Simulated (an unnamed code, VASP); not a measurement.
## Two plane-wave programs on Y2TaN3

The input INCAR:

```
PREC = Accurate ; ENCUT = 700
EDIFF = 1E-7 ; ISMEAR = 0
SIGMA = 0.1 ; LREAL = False
LASPH = True ; NELM = 120
ALGO = Normal ; ISIF = 3
LWAVE = False ; LCHARG = False
GGA = PE ; IBRION = 2
NSW = 90 ; EDIFFG = -0.04
GGA_COMPAT = False ; NELMIN = 4
```

File KPOINTS:

```
Automatic mesh
0
Gamma
  6 6 4
```

File POSCAR:

```
Y2TaN3
1.0
    4.3991339600      0.0000000000      0.0000000000
   -2.1995669800      3.8097617600      0.0000000000
    0.0000000000      0.0000000000      6.2575660600
Y Ta N
2 1 3
Direct
    0.0000000000      0.0000000000      0.8130506500
    0.0000000000      0.0000000000      0.1869493500
    0.0000000000      0.0000000000      0.5000000000
    0.5000000000      0.0000000000      0.5000000000
    0.0000000000      0.5000000000      0.5000000000
    0.5000000000      0.5000000000      0.5000000000
```

Input for the unnamed code:

```yaml
crystal:
  lattice:
    - [4.39913396, 0.0, 0.0]
    - [-2.19956698, 3.80976176, 0.0]
    - [0.0, 0.0, 6.25756606]
  atoms:
    - { symbol: "Y", position: [0.0, 0.0, 0.81305065] }
    - { symbol: "Y", position: [0.0, 0.0, 0.18694935] }
    - { symbol: Ta, position: [0.0, 0.0, 0.5] }
    - { symbol: "N", position: [0.5, 0.0, 0.5] }
    - { symbol: "N", position: [0.0, 0.5, 0.5] }
    - { symbol: "N", position: [0.5, 0.5, 0.5] }
basis:
  ecutwfc: 420
kpoints:
  mp_grid: { grid: [6, 6, 4] }
hamiltonian:
  xc: pbe
scf:
  occupations: { method: gaussian, width: 0.1 }
  lower_state_search: "off"
output:
  forces: true
  stress: true
  eigenvalues: true
relax:
  adjacent_minimum: "off"
  f_tol: 0.04
  max_steps: 70
  cell: { stress_tol: 0.4 }
```

Alike in both runs: task relaxation of cell and atoms; functional PBE; k mesh 6 × 6 × 4; occupations gaussian, width 0.1 eV; no spin polarisation.

|  | VASP | unnamed code |
| --- | --- | --- |
| version | VASP 6.6.1 | unnamed code |
| potentials or method | VASP PAW PBE potentials, release 64 (Y_sv, Ta_sv_GW, N) | scalar-relativistic, plane waves, PAW |
| plane-wave cutoff (eV) | 700 | 420 |
| valence electrons in the cell | 50 | 50 |

|  | VASP | unnamed code | unnamed code less VASP |
| --- | --- | --- | --- |
| gap on the k mesh at the Fermi level, each at its own relaxed structure (eV) | none | none | - |
| relaxed volume (Å³/atom) | 22.29 | 22.75 | +0.464 |
| relaxed length of the cell vector where the two differ most in proportion (Å) | 8.969 | 9.175 | +0.2061 |

A gap of «none» marks a metal or a gap that the smearing closes.

Spin-orbit coupling is off throughout. Noted on VASP's run: the volume moved by over 15 %.

Time and hardware:

- unnamed code: 172 s of wall time on 1 thread of an Intel Xeon at 2.5 GHz (Skylake/Cascade Lake), started by `dft run input.yaml --threads 1 --pin off --max-ram 2560MiB --backend cpu --events-out ev --progress --plain --runs-dir out`.

Each time is that of a single run on a shared host, so it is rough. The unnamed code's time covers its whole relaxation, of 17 steps. The unnamed code was a development build.
